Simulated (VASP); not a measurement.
# B5Ru (P6/mmm) in VASP: notebook

The runs below take B5Ru through relaxation of cell and atoms, single point, with PBE.

All numbers are computed with VASP 6.6.1; they aren't measurements. Logs are shortened: lines on timing, memory, paths and dates and some standing lists are left out, and cuts for length are marked.

## 1. The cell of the first run

The structure is hexagonal, space group P6/mmm (No. 191). Conventional cell: a = 2.807 Å, b = 2.807 Å, c = 6.311 Å, α = 90.00°, β = 90.00°, γ = 120.00°. Within 2.3 Å of B (site symmetry 3m) lie 6 B at 1.62 to 2.25 Å and 3 Ru at 2.28 Å. Within 3.0 Å of B (site symmetry 6/mmm) lie 18 B at 2.25 to 2.81 Å. Within 3.0 Å of Ru (site symmetry 6/mmm) lie 12 B at 2.28 Å and 6 Ru at 2.81 Å.

The cell was generated, and may not be a known phase.

## 2. Relaxation of cell and atoms, PBE

The input, INCAR:

```
PREC = Accurate
ENCUT = 500
EDIFF = 1E-7
ISMEAR = 0
SIGMA = 0.1
LREAL = F
LASPH = T
NELM = 120
ALGO = Normal
ISIF = 3
LWAVE = F
LCHARG = F
GGA = PE
IBRION = 2
NSW = 90
EDIFFG = -0.04
GGA_COMPAT = F
NELMIN = 4
```

The input, KPOINTS:

```
Automatic mesh
0
Gamma
  6 6 4
```

The input, POSCAR:

```
B5Ru
1.0
    2.8070687000      0.0000000000      0.0000000000
   -1.4035343500      2.4309928000      0.0000000000
    0.0000000000      0.0000000000      6.3109917800
B Ru
5 1
Direct
    0.3333333300      0.6666666700      0.7469553200
    0.6666666700      0.3333333300      0.7469553200
    0.6666666700      0.3333333300      0.2530446800
    0.3333333300      0.6666666700      0.2530446800
    0.0000000000      0.0000000000      0.5000000000
    0.0000000000      0.0000000000      0.0000000000
```

Potentials or basis: VASP PAW PBE potentials, release 64 (B, Ru_pv).

Command:

```
$ cat potpaw_PBE.64/B/POTCAR potpaw_PBE.64/Ru_pv/POTCAR > POTCAR
$ mpirun -np 1 vasp_std > vasp.out
```

OUTCAR:

```text
PREC = Accurate
   ENCUT = 500
   EDIFF = 1E-7
   ISMEAR = 0
   LREAL = F
   LASPH = T
   NELM = 120
   ISIF = 3
   GGA = PE
   IBRION = 2
   NSW = 90
   EDIFFG = -0.04
   NELMIN = 4

 ion  position               nearest neighbor table
   1  0.333  0.667  0.747-   2 1.62   2 1.62   2 1.62   6 2.28   6 2.28   6 2.28
   2  0.667  0.333  0.747-   1 1.62   1 1.62   1 1.62   6 2.28   6 2.28   6 2.28
   3  0.667  0.333  0.253-   4 1.62   4 1.62   4 1.62   6 2.28   6 2.28   6 2.28
   4  0.333  0.667  0.253-   3 1.62   3 1.62   3 1.62   6 2.28   6 2.28   6 2.28
   5  0.000  0.000  0.500-
   6  0.000  0.000  0.000-   1 2.28   2 2.28   3 2.28   4 2.28   1 2.28   4 2.28   2 2.28   3 2.28
                             2 2.28   3 2.28   1 2.28   4 2.28

  LATTYP: Found a hexagonal cell.
 ALAT       =     2.8070687000
 C/A-ratio  =     2.2482498487

  Lattice vectors:

 A1 = (   2.8070687000,   0.0000000000,   0.0000000000)
 A2 = (  -1.4035343500,   2.4309928000,   0.0000000000)
 A3 = (   0.0000000000,   0.0000000000,   6.3109917800)

Analysis of symmetry for initial positions (statically):
=====================================================================
 Subroutine PRICEL returns:
 Original cell was already a primitive cell.

 Routine SETGRP: Setting up the symmetry group for a
 hexagonal supercell.

 Subroutine GETGRP returns: Found 24 space group operations
 (whereof 24 operations were pure point group operations)
 out of a pool of 24 trial point group operations.

The static configuration has the point symmetry D_6h.

Analysis of symmetry for dynamics (positions and initial velocities):
=====================================================================
 Subroutine PRICEL returns:
 Original cell was already a primitive cell.

 Routine SETGRP: Setting up the symmetry group for a
 hexagonal supercell.

 Subroutine GETGRP returns: Found 24 space group operations
 (whereof 24 operations were pure point group operations)
 out of a pool of 24 trial point group operations.

The dynamic configuration has the point symmetry D_6h.

 Subroutine INISYM returns: Found 24 space group operations
 (whereof 24 operations are pure point group operations),
 and found     1 'primitive' translations

----------------------------------------------------------------------------------------

                                     Primitive cell

  volume of cell :      43.0660

  direct lattice vectors                    reciprocal lattice vectors
     2.807068700  0.000000000  0.000000000     0.356243508  0.205677285  0.000000000
    -1.403534350  2.430992800  0.000000000     0.000000000  0.411354571  0.000000000
     0.000000000  0.000000000  6.310991780     0.000000000  0.000000000  0.158453700

  length of vectors
     2.807068700  2.807068696  6.310991780     0.411354570  0.411354571  0.158453700

  position of ions in fractional coordinates (direct lattice)
     0.333333330  0.666666670  0.746955320
     0.666666670  0.333333330  0.746955320
     0.666666670  0.333333330  0.253044680
     0.333333330  0.666666670  0.253044680
     0.000000000  0.000000000  0.500000000
     0.000000000  0.000000000  0.000000000

  ion indices of the primitive-cell ions
   primitive index   ion index
                 1           1
                 2           2
                 3           3
                 4           4
                 5           5
                 6           6

----------------------------------------------------------------------------------------

 KPOINTS: Automatic mesh

Automatic generation of k-mesh.
 Grid dimensions read from file:
 generate k-points for:    6    6    4

 Generating k-lattice:

  Cartesian coordinates                     Fractional coordinates (reciprocal lattice)
     0.059373918  0.034279548  0.000000000     0.166666667  0.000000000  0.000000000
     0.000000000  0.068559095  0.000000000     0.000000000  0.166666667  0.000000000
     0.000000000  0.000000000  0.039613425     0.000000000  0.000000000  0.250000000

  Length of vectors
     0.068559095  0.068559095  0.039613425

  Shift w.r.t. Gamma in fractional coordinates (k-lattice)
     0.000000000  0.000000000  0.000000000

 Subroutine IBZKPT returns following result:
 ===========================================

 Found     21 irreducible k-points:

 Following reciprocal coordinates:
            Coordinates               Weight
  0.000000  0.000000  0.000000      1.000000
  0.166667 -0.000000  0.000000      6.000000
  0.333333 -0.000000  0.000000      6.000000
  0.500000  0.000000  0.000000      3.000000
  0.166667  0.166667  0.000000      6.000000
  0.333333  0.166667  0.000000     12.000000
[... 13 lines left out ...]
  0.333333  0.166667  0.500000     12.000000
  0.333333  0.333333  0.500000      2.000000
   k-points           NKPTS =     21   k-points in BZ     NKDIM =     21   number of bands    NBANDS=     18
   number of dos      NEDOS =    301   number of ions     NIONS =      6
   total plane-waves  NPLWV =  19200
   dimension x,y,z NGX =    20 NGY =   20 NGZ =   48
   dimension x,y,z NGXF=    40 NGYF=   40 NGZF=   96
   ions per type =               5   1
   NGX,Y,Z   is equivalent  to a cutoff of  11.84, 11.84, 12.64 a.u.
   NGXF,Y,Z  is equivalent  to a cutoff of  23.69, 23.69, 25.29 a.u.
 SYSTEM =  unknown system
   PREC   = accura    normal or accurate (medium, high low for compatibility)
   ISTART =      0    job   : 0-new  1-cont  2-samecut
   ICHARG =      2    charge: 1-file 2-atom 10-const
   ISPIN  =      1    spin polarized calculation?
   LNONCOLLINEAR =      F non collinear calculations
   LSORBIT =      F    spin-orbit coupling
   LASPH  =      T    aspherical Exc in radial PAW
   ENCUT  =  500.0 eV  36.75 Ry    6.06 a.u.   5.12  5.12 11.51*2*pi/ulx,y,z
   NELM   =    120;   NELMIN=  4; NELMDL= -5     # of ELM steps
   EDIFF  = 0.1E-06   stopping-criterion for ELM
   LREAL  =      F    real-space projection
   EDIFFG = -.4E-01   stopping-criterion for IOM
   NSW    =     90    number of steps for IOM
   IBRION =      2    ionic relax: 0-MD 1-quasi-New 2-CG
   NFREE  =      1    steps in history (QN), initial steepest desc. (CG)
   ISIF   =      3    stress and relaxation
   ISYM   =      2    0-nonsym 1-usesym 2-fastsym
   POTIM  = 0.5000    time-step for ionic-motion
   TEBEG  =    0.0;   TEEND  =   0.0 temperature during run
   PSTRESS=    0.0 pullay stress
   NELECT =      29.0000    total number of electrons
   NUPDOWN=      -1.0000    fix difference up-down
   EMIN   =  10.00;   EMAX   =-10.00  energy-range for DOS
   EFERMI =   0.00;   METHOD = LEGACY
   ISMEAR =     0;   SIGMA  =   0.10  broadening in eV -4-tet -1-fermi 0-gaus
   EFERMI_NEDOS =   21; number of points for ismear=-14 and -15
   IALGO  =     38    algorithm
   IMIX   =      4    mixing-type and parameters
     AMIX     =   0.40;   BMIX     =  1.00
     AMIX_MAG =   1.60;   BMIX_MAG =  1.00
  volume/ion in A,a.u.               =       7.18        48.44
  Fermi-wavevector in a.u.,A,eV,Ry     =   1.434926  2.711616 28.014552  2.059012
  Thomas-Fermi vector in A             =   2.554281
   LORBIT       =      0    0 simple, 1 ext, 2 COOP (PROOUT), +10 PAW based schemes
   GGA     = PE    functional components
   LHFCALC =     F    Hartree Fock is set to
   AEXX    =    0.0000 exact exchange contribution
   IVDW    =     0    specifies the selected vdW correction
   LEPSILON=     F    determine dielectric tensor
   LRPA    =     F    only Hartree local field effects (RPA)
 conjugate gradient relaxation of ions
 non-spin polarized calculation
 Gauss-broadening in eV      SIGMA  =   0.10
  energy-cutoff  :      500.00
  volume of cell :       43.07
 maximum number of plane-waves:      1106
   NGX = 11   NGY = 11   NGZ = 23

--------------------------------------- Ionic step        1  -------------------------------------------

 number of electron      29.0000000 magnetization

 Free energy of the ion-electron system (eV)
  ---------------------------------------------------
  ext. energy  EPLUGINS =         0.00000000
  ---------------------------------------------------
  free energy    TOTEN  =       -37.77648312 eV

  energy without entropy =      -37.75634271  energy(sigma->0) =      -37.76641292

 E-fermi :  10.4685     XC(G=0): -13.2178

 val. band max:       10.3668999213   @ k =   0.5000   0.0000   0.5000
 cond. band min:      10.4736208511   @ k =   0.3333  -0.0000   0.2500
 fundamental gap:      0.1067209298
 Fermi energy:        10.4685175302

 k-point     1 :       0.0000    0.0000    0.0000
  band No.  band energies     occupation
      1     -33.4382      2.00000
      2     -32.9631      2.00000
      3     -32.9631      2.00000
      4      -5.4233      2.00000
      5      -3.0759      2.00000
      6      -0.4946      2.00000
[... 10 lines left out ...]
     17      13.6965      0.00000
     18      13.6965      0.00000
[... 531 lines left out ...]
  FREE ENERGIE OF THE ION-ELECTRON SYSTEM (eV)
  ---------------------------------------------------
  free  energy   TOTEN  =       -38.7028468226 eV

  energy  without entropy=      -38.6837699999  energy(sigma->0) =      -38.69330841

[... ionic steps 4 to 7 ...]

--------------------------------------- Ionic step        8  -------------------------------------------

 number of electron      29.0000002 magnetization

------------------------ aborting loop because EDIFF is reached ----------------------------------------

  FORCE on cell =-STRESS in cart. coord.  units (eV):
  Direction    XX          YY          ZZ          XY          YZ          ZX
  --------------------------------------------------------------------------------------
  -------------------------------------------------------------------------------------
  Total       -0.2236757     -0.2236757      1.1191890      0.0000000      0.0000000      0.0000000
  in kB       -7.7528875     -7.7528874     38.7925357      0.0000000      0.0000000      0.0000000
  external PRESSURE =       7.7622536 kB  Pullay stress =       0.0000000 kB
[... 65 lines left out ...]
  energy  without entropy=      -38.9958823148  energy(sigma->0) =      -39.00229436

--------------------------------------- Ionic step       10  -------------------------------------------

 number of electron      29.0000001 magnetization

 Free energy of the ion-electron system (eV)
  ---------------------------------------------------
  ext. energy  EPLUGINS =         0.00000000
  ---------------------------------------------------
  free energy    TOTEN  =       -39.00975234 eV

  energy without entropy =      -38.99757252  energy(sigma->0) =      -39.00366243

 E-fermi :   9.5479     XC(G=0): -12.8961

 val. band max:        9.5301341897   @ k =   0.3333   0.1667   0.0000
 cond. band min:       9.6403916434   @ k =   0.1667  -0.0000   0.2500
 fundamental gap:      0.1102574537
 Fermi energy:         9.5478731473

 k-point     1 :       0.0000    0.0000    0.0000
  band No.  band energies     occupation
      1     -33.5601      2.00000
      2     -33.3248      2.00000
      3     -33.3248      2.00000
      4      -6.2816      2.00000
      5      -3.5120      2.00000
      6      -0.3792      2.00000
[... 10 lines left out ...]
     17      11.1421      0.00000
     18      11.1421      0.00000
[... 451 lines left out ...]
  FREE ENERGIE OF THE ION-ELECTRON SYSTEM (eV)
  ---------------------------------------------------
  free  energy   TOTEN  =       -39.0097523367 eV

  energy  without entropy=      -38.9975725242  energy(sigma->0) =      -39.00366243

 reached required accuracy - stopping structural energy minimisation
```

Wall time 4.1 min (1 thread of Intel Xeon 8481C, shared host); peak memory 0.16 GiB.

Results:

* Free energy: -39.0098 eV
* Relaxed volume: 7.73 Å³/atom
* Relaxed cell: a = 2.908 Å, b = 2.908 Å, c = 6.333 Å, α = 90.00°, β = 90.00°, γ = 120.00°
* Space group after relaxing (to 0.1 Å): P6/mmm (No. 191)
* Energy gained by relaxing: 205.5 meV/atom
* Ionic steps: 10
* Pressure after relaxing: 0.2 GPa
* Largest force after relaxing: 0.028 eV/Å
* Band gap on the k mesh: zero (an odd number of electrons rules out a gap without spin polarisation)

Forces in eV/Å, atoms in the order of the input:
```
B    0.000  0.000 -0.028
B    0.000  0.000 -0.028
B    0.000  0.000  0.028
B    0.000  0.000  0.028
B    0.000  0.000  0.000
Ru   0.000  0.000  0.000
```

Step by step:
| step | energy change (eV) | largest force (eV/Å) | pressure (GPa) | volume (Å³) |
| --- | --- | --- | --- | --- |
| 1 | 0.0000 | 2.0840 | 39.91 | 43.07 |
| 2 | -0.2582 | 0.0693 | -28.78 | 55.15 |
| 3 | -0.9264 | 0.8551 | -5.60 | 49.06 |
| 4 | -0.9269 | 0.8799 | -4.79 | 48.91 |
| 5 | -1.0854 | 0.6582 | -3.51 | 48.00 |
| 6 | -1.2274 | 0.1061 | 0.39 | 46.34 |
| 7 | -1.2282 | 0.0284 | 0.96 | 46.17 |
| 8 | -1.2283 | 0.0530 | 0.78 | 46.22 |
| 9 | -1.2322 | 0.0180 | -0.04 | 46.47 |
| 10 | -1.2333 | 0.0284 | 0.20 | 46.39 |

Final structure:
```xyz
6
Lattice="2.9083 0.0000 0.0000 -1.4541 2.5186 0.0000 0.0000 0.0000 6.3331" Properties=species:S:1:pos:R:3 pbc="T T T"
B     0.0000    1.6791    4.5450
B     1.4541    0.8395    4.5450
B     1.4541    0.8395    1.7881
B     0.0000    1.6791    1.7881
B     0.0000    0.0000    3.1666
Ru    0.0000    0.0000    0.0000
```

Caveat: the k points lie up to 0.42 Å⁻¹ apart in the final cell, too coarse for converged energies and pressures of a metal; an odd number of electrons without spin polarisation forces a metal; a magnetic or distorted state may lie lower.

## 3. Single point, PBE

This run uses another cell than the first one, of 7.73 Å³/atom.

The input, INCAR:

```
SYSTEM = B5Ru
ALGO = Normal
EDIFF = 1E-6
ENCUT = 500
GGA = PE
GGA_COMPAT = .FALSE.
ISIF = 2
ISMEAR = 0
LASPH = .TRUE.
LCHARG = .TRUE.
LELF = .TRUE.
LREAL = .FALSE.
LVHAR = .TRUE.
LWAVE = .FALSE.
NBANDS = 24
NELM = 120
PREC = Accurate
SIGMA = 0.1
```

The input, KPOINTS:

```
k-points
0
G
  6 6 4
  0 0 0
```

The input, POSCAR:

```
B5Ru
1.0
    2.9074844861      0.0000000000      0.0000000000
   -1.4537422431      2.5179554261      0.0000000000
    0.0000000000      0.0000000000      6.3315365206
B Ru
5 1
Direct
    0.3333333333      0.6666666667      0.7172215569
    0.6666666667      0.3333333333      0.7172215569
    0.6666666667      0.3333333333      0.2827784431
    0.3333333333      0.6666666667      0.2827784431
    0.0000000000      0.0000000000      0.5000000000
    0.0000000000      0.0000000000      0.0000000000
```

Potentials or basis: VASP PAW PBE potentials, release 64 (B, Ru_pv).

Command:

```
$ cat potpaw_PBE.64/B/POTCAR potpaw_PBE.64/Ru_pv/POTCAR > POTCAR
$ mpirun -np 1 vasp_std > vasp.out
```

Wall time 22 s (1 thread of Intel Xeon 8481C, shared host); peak memory 0.17 GiB.

The run converged. Its results:

- Free energy: -39.0126 eV
- Pressure: 0.2 GPa
- Largest force: 0.004 eV/Å
- Band gap on the k mesh: zero (an odd number of electrons rules out a gap without spin polarisation)

Forces on the atoms (eV/Å):
```
B    0.000  0.000 -0.004
B    0.000  0.000 -0.004
B    0.000  0.000  0.004
B    0.000  0.000  0.004
B    0.000  0.000  0.000
Ru   0.000  0.000  0.000
```

Stress tensor (GPa, compression positive):
```
0.34 0.00 0.00
0.00 0.34 0.00
0.00 0.00 0.07
```

Levels at points of the mesh, in eV from the Fermi level:
```tsv
k point	band 12	band 13	band 14	band 15	band 16	band 17
(0.00, 0.00, 0.00)	-1.43	-0.29	-0.29	0.24	0.24	1.57
(0.50, 0.00, 0.00)	-2.83	-2.71	0.47	0.57	1.33	1.36
(0.00, 0.00, 0.50)	-1.54	-0.81	-0.81	0.76	0.76	2.03
(0.50, 0.00, 0.50)	-2.20	-1.16	-0.78	-0.57	0.47	2.42
```

Caveat: the k points lie up to 0.42 Å⁻¹ apart, too coarse for converged energies and pressures of a metal; an odd number of electrons without spin polarisation forces a metal; a magnetic or distorted state may lie lower.

[end of part 1 of 2]

The gap in the log of VASP goes by the Fermi energy; the results here count the filled bands.